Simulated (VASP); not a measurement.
# BN in VASP: notebook

BN is run at these levels: r2SCAN, PBEsol; tasks: single point, relaxation of cell and atoms.

All numbers are computed with VASP 6.6.1; they aren't measurements. Logs are shortened: lines on timing, memory, paths and dates and some standing lists are left out, and cuts for length are marked.

### 1 The cell of the first run

The typed cell holds 4 atoms: a = 3.207 Å, b = 3.207 Å, c = 3.632 Å, α = 90.00°, β = 90.00°, γ = 90.00°.

### 2 Single point, r2SCAN

Contents of POSCAR:

```
BN
1.0
    3.2074244310      0.0000000000      0.0000000000
    0.0000000000      3.2074244310      0.0000000000
    0.0000000000      0.0000000000      3.6315876398
B N
2 2
Direct
    0.0000000000      0.5000000000      0.0000154880
    0.5000000000      0.0000000000      0.9999845120
    0.0000000000      0.0000000000      0.0000000000
    0.5000000000      0.5000000000      0.0000000000
```

Contents of INCAR.step1:

```
ALGO = Normal
EDIFF = 1E-4
ENCUT = 520
GGA = PE
ISMEAR = 0
LASPH = T
LCHARG = F
LREAL = F
LWAVE = T
NBANDS = 16
NELM = 60
PREC = Accurate
SIGMA = 0.1
```

Contents of INCAR.step2:

```
ALGO = Normal
EDIFF = 1E-6
ENCUT = 520
ISIF = 2
ISMEAR = 0
ISTART = 1
LASPH = T
LCHARG = F
LMIXTAU = T
LREAL = F
LWAVE = F
METAGGA = R2SCAN
NBANDS = 16
NELM = 60
PREC = Accurate
SIGMA = 0.1
```

Contents of KPOINTS:

```
k-points
0
Gamma
  6 6 4
```

Potentials or basis: VASP PAW PBE potentials, release 64 (B, N).

Launch:

```console
> cat potpaw_PBE.64/B/POTCAR potpaw_PBE.64/N/POTCAR > POTCAR
> cp INCAR.step1 INCAR
> mpirun -np 1 vasp_std > vasp.out
> cp INCAR.step2 INCAR
> mpirun -np 1 vasp_std > vasp.out
```

OUTCAR:

```text
EDIFF = 1E-6
   ENCUT = 520
   ISIF = 2
   ISMEAR = 0
   ISTART = 1
   LASPH = T
   LREAL = F
   METAGGA = R2SCAN
   NELM = 60
   PREC = Accurate

 ion  position               nearest neighbor table
   1  0.000  0.500  0.000-   3 1.60   4 1.60   3 1.60   4 1.60
   2  0.500  0.000  1.000-   3 1.60   4 1.60   4 1.60   3 1.60
   3  0.000  0.000  0.000-   1 1.60   2 1.60   1 1.60   2 1.60
   4  0.500  0.500  0.000-   1 1.60   2 1.60   2 1.60   1 1.60

  LATTYP: Found a simple tetragonal cell.
 ALAT       =     3.2074244310
 C/A-ratio  =     1.1322441784

  Lattice vectors:

 A1 = (   3.2074244310,   0.0000000000,   0.0000000000)
 A2 = (   0.0000000000,   3.2074244310,   0.0000000000)
 A3 = (   0.0000000000,   0.0000000000,   3.6315876398)

Analysis of symmetry for initial positions (statically):
=====================================================================
 Subroutine PRICEL returns:
 Original cell was already a primitive cell.

 Routine SETGRP: Setting up the symmetry group for a
 simple tetragonal supercell.

 Subroutine GETGRP returns: Found 16 space group operations
 (whereof  8 operations were pure point group operations)
 out of a pool of 16 trial point group operations.

The static configuration has the point symmetry D_2d.
 The point group associated with its full space group is D_4h.

Analysis of symmetry for dynamics (positions and initial velocities):
=====================================================================
 Subroutine PRICEL returns:
 Original cell was already a primitive cell.

 Routine SETGRP: Setting up the symmetry group for a
 simple tetragonal supercell.

 Subroutine GETGRP returns: Found 16 space group operations
 (whereof  8 operations were pure point group operations)
 out of a pool of 16 trial point group operations.

The dynamic configuration has the point symmetry D_2d.
 The point group associated with its full space group is D_4h.

 Subroutine INISYM returns: Found 16 space group operations
 (whereof  8 operations are pure point group operations),
 and found     1 'primitive' translations

----------------------------------------------------------------------------------------

                                     Primitive cell

  volume of cell :      37.3602

  direct lattice vectors                    reciprocal lattice vectors
     3.207424431  0.000000000  0.000000000     0.311776636  0.000000000  0.000000000
     0.000000000  3.207424431  0.000000000     0.000000000  0.311776636  0.000000000
     0.000000000  0.000000000  3.631587640     0.000000000  0.000000000  0.275361660

  length of vectors
     3.207424431  3.207424431  3.631587640     0.311776636  0.311776636  0.275361660

  position of ions in fractional coordinates (direct lattice)
     0.000000000  0.500000000  0.000015488
     0.500000000  0.000000000  0.999984512
     0.000000000  0.000000000  0.000000000
     0.500000000  0.500000000  0.000000000

  ion indices of the primitive-cell ions
   primitive index   ion index
                 1           1
                 2           2
                 3           3
                 4           4

----------------------------------------------------------------------------------------

 KPOINTS: k-points

Automatic generation of k-mesh.
 Grid dimensions read from file:
 generate k-points for:    6    6    4

 Generating k-lattice:

  Cartesian coordinates                     Fractional coordinates (reciprocal lattice)
     0.051962773  0.000000000  0.000000000     0.166666667  0.000000000  0.000000000
     0.000000000  0.051962773  0.000000000     0.000000000  0.166666667  0.000000000
     0.000000000  0.000000000  0.068840415     0.000000000  0.000000000  0.250000000

  Length of vectors
     0.051962773  0.051962773  0.068840415

  Shift w.r.t. Gamma in fractional coordinates (k-lattice)
     0.000000000  0.000000000  0.000000000

 Subroutine IBZKPT returns following result:
 ===========================================

 Found     30 irreducible k-points:

 Following reciprocal coordinates:
            Coordinates               Weight
  0.000000  0.000000  0.000000      1.000000
  0.166667  0.000000  0.000000      4.000000
  0.333333  0.000000  0.000000      4.000000
  0.500000  0.000000  0.000000      2.000000
  0.166667  0.166667  0.000000      4.000000
  0.333333  0.166667  0.000000      8.000000
[... 16 lines left out ...]
  0.333333  0.000000  0.500000      4.000000
  0.500000  0.000000  0.500000      2.000000
 [... further k-points ...]
   k-points           NKPTS =     30   k-points in BZ     NKDIM =     30   number of bands    NBANDS=     16
   number of dos      NEDOS =    301   number of ions     NIONS =      4
   total plane-waves  NPLWV =  16128
   dimension x,y,z NGX =    24 NGY =   24 NGZ =   28
   dimension x,y,z NGXF=    48 NGYF=   48 NGZF=   56
   ions per type =               2   2
   NGX,Y,Z   is equivalent  to a cutoff of  12.44, 12.44, 12.82 a.u.
   NGXF,Y,Z  is equivalent  to a cutoff of  24.88, 24.88, 25.64 a.u.
 SYSTEM =  unknown system
   PREC   = accura    normal or accurate (medium, high low for compatibility)
   ISTART =      1    job   : 0-new  1-cont  2-samecut
   ICHARG =      0    charge: 1-file 2-atom 10-const
   ISPIN  =      1    spin polarized calculation?
   LNONCOLLINEAR =      F non collinear calculations
   LSORBIT =      F    spin-orbit coupling
   LASPH  =      T    aspherical Exc in radial PAW
   ENCUT  =  520.0 eV  38.22 Ry    6.18 a.u.   5.96  5.96  6.75*2*pi/ulx,y,z
   NELM   =     60;   NELMIN=  2; NELMDL=  0     # of ELM steps
   EDIFF  = 0.1E-05   stopping-criterion for ELM
   LREAL  =      F    real-space projection
[... 7 lines left out ...]
   TEBEG  =    0.0;   TEEND  =   0.0 temperature during run
   PSTRESS=    0.0 pullay stress
   NELECT =      16.0000    total number of electrons
   NUPDOWN=      -1.0000    fix difference up-down
   EMIN   =  10.00;   EMAX   =-10.00  energy-range for DOS
   EFERMI =   0.00;   METHOD = LEGACY
   ISMEAR =     0;   SIGMA  =   0.10  broadening in eV -4-tet -1-fermi 0-gaus
   EFERMI_NEDOS =   21; number of points for ismear=-14 and -15
   IALGO  =     38    algorithm
   IMIX   =      4    mixing-type and parameters
     AMIX     =   0.40;   BMIX     =  1.00
     AMIX_MAG =   1.60;   BMIX_MAG =  1.00
  volume/ion in A,a.u.               =       9.34        63.03
  Fermi-wavevector in a.u.,A,eV,Ry     =   1.233990  2.331903 20.718022  1.522732
  Thomas-Fermi vector in A             =   2.368698
   LORBIT       =      0    0 simple, 1 ext, 2 COOP (PROOUT), +10 PAW based schemes
   METAGGA = R2SCAN    functional components
   LHFCALC =     F    Hartree Fock is set to
   AEXX    =    0.0000 exact exchange contribution
   IVDW    =     0    specifies the selected vdW correction
   LEPSILON=     F    determine dielectric tensor
   LRPA    =     F    only Hartree local field effects (RPA)
 non-spin polarized calculation
 Gauss-broadening in eV      SIGMA  =   0.10
  energy-cutoff  :      520.00
  volume of cell :       37.36
 maximum number of plane-waves:      1026
 NGX is ok and might be reduce to    24

 number of electron      15.9999998 magnetization

 Free energy of the ion-electron system (eV)
  ---------------------------------------------------
  ext. energy  EPLUGINS =         0.00000000
  ---------------------------------------------------
  free energy    TOTEN  =       -30.44039792 eV

  energy without entropy =      -30.43759583  energy(sigma->0) =      -30.43899688

 E-fermi :   4.6726     XC(G=0): -10.6066

 val. band max:        4.3890611422   @ k =   0.0000   0.0000   0.5000
 cond. band min:       4.7137782896   @ k =   0.1667   0.0000   0.0000
 fundamental gap:      0.3247171475
 Fermi energy:         4.6725836471

 k-point     1 :       0.0000    0.0000    0.0000
  band No.  band energies     occupation
      1     -17.3332      2.00000
      2      -9.0116      2.00000
      3      -6.7278      2.00000
      4      -6.7278      2.00000
      5      -2.8223      2.00000
      6       0.8911      2.00000
[... 8 lines left out ...]
     15      19.5088      0.00000
     16      19.5088      0.00000

 k-point     2 :       0.1667    0.0000    0.0000
  band No.  band energies     occupation
      1     -17.0488      2.00000
      2     -10.7026      2.00000
      3      -6.3845      2.00000
      4      -5.1220      2.00000
      5      -2.4641      2.00000
      6       0.0508      2.00000
[... 8 lines left out ...]
     15      19.9281      0.00000
     16      20.0684      0.00000

 k-point     3 :       0.3333    0.0000    0.0000
  band No.  band energies     occupation
      1     -16.2015      2.00000
      2     -12.9340      2.00000
      3      -5.3769      2.00000
      4      -3.1831      2.00000
      5      -1.8166      2.00000
      6      -1.4145      2.00000
[... 8 lines left out ...]
     15      16.9178      0.00000
     16      21.3396      0.00000

 k-point     4 :       0.5000    0.0000    0.0000
  band No.  band energies     occupation
      1     -14.8130      2.00000
      2     -14.8130      2.00000
      3      -3.7866      2.00000
      4      -3.7866      2.00000
      5      -1.6671      2.00000
      6      -1.6671      2.00000
[... 8 lines left out ...]
     15      19.1024      0.00000
     16      19.1024      0.00000
[... 324 lines left out ...]
 k-point    22 :       0.1667    0.0000    0.5000
  band No.  band energies     occupation
      1     -16.9127      2.00000
      2     -10.6271      2.00000
      3      -6.3273      2.00000
      4      -5.0523      2.00000
      5      -3.9137      2.00000
      6       0.0814      2.00000
[... 8 lines left out ...]
     15      17.3738      0.00000
     16      19.9544      0.00000

 k-point    23 :       0.3333    0.0000    0.5000
  band No.  band energies     occupation
      1     -16.0751      2.00000
      2     -12.8407      2.00000
      3      -5.3223      2.00000
      4      -3.0835      2.00000
      5      -2.8040      2.00000
      6      -1.7752      2.00000
[... 8 lines left out ...]
     15      17.3795      0.00000
     16      18.3799      0.00000

 k-point    24 :       0.5000    0.0000    0.5000
  band No.  band energies     occupation
      1     -14.7014      2.00000
      2     -14.7014      2.00000
      3      -3.7370      2.00000
      4      -3.7370      2.00000
      5      -1.5464      2.00000
      6      -1.5464      2.00000
[... 8 lines left out ...]
     15      18.1939      0.00000
     16      18.1939      0.00000

 [... further k-points ...]
[... 5 lines left out ...]
  --------------------------------------------------------------------------------------
  -------------------------------------------------------------------------------------
  Total        0.1352256      0.1352256     -0.0146483      0.0000000      0.0000000      0.0000000
  in kB        5.7990922      5.7990922     -0.6281873      0.0000000      0.0000000      0.0000000
  external PRESSURE =       3.6566657 kB  Pullay stress =       0.0000000 kB

 VOLUME and BASIS-vectors are now :
 -----------------------------------------------------------------------------
  energy-cutoff  :      520.00
  volume of cell :       37.36
      direct lattice vectors                 reciprocal lattice vectors
     3.207424431  0.000000000  0.000000000     0.311776636  0.000000000  0.000000000
     0.000000000  3.207424431  0.000000000     0.000000000  0.311776636  0.000000000
     0.000000000  0.000000000  3.631587640     0.000000000  0.000000000  0.275361660

 POSITION                                       TOTAL-FORCE (eV/Angst)
 -----------------------------------------------------------------------------------
      0.00000      1.60371      0.00006        -0.000000     -0.000000     -0.000159
      1.60371      0.00000      3.63153         0.000000      0.000000      0.000159
      0.00000      0.00000      0.00000         0.000000     -0.000000      0.000000
      1.60371      1.60371      0.00000        -0.000000      0.000000      0.000000
 -----------------------------------------------------------------------------------
    total drift:                                0.000000     -0.000000     -0.000000

  FREE ENERGIE OF THE ION-ELECTRON SYSTEM (eV)
  ---------------------------------------------------
  free  energy   TOTEN  =       -30.4403979246 eV

  energy  without entropy=      -30.4375958317  energy(sigma->0) =      -30.43899688
```

Wall time 20 s (1 thread of Intel Xeon 6975P-C (Granite Rapids), shared host); peak memory 0.15 GiB.

Results:

```
Free energy            : -30.4404 eV
Pressure               : 0.4 GPa
Band gap on the k mesh : zero (bands 8 and 9 overlap by 0.67 eV)
```

Stress tensor (GPa, compression positive):
```
 0.58  0.00  0.00
 0.00  0.58  0.00
 0.00  0.00 -0.06
```

Caveat: the k points lie up to 0.43 Å⁻¹ apart, too coarse for converged energies and pressures of a metal; semilocal functionals underestimate gaps, and a narrow one can read as zero; the PAW data sets were made with another functional, which shifts forces and pressure a little.

[end of part 1 of 2]

The gap in the log of VASP goes by the Fermi energy; the results here count the filled bands.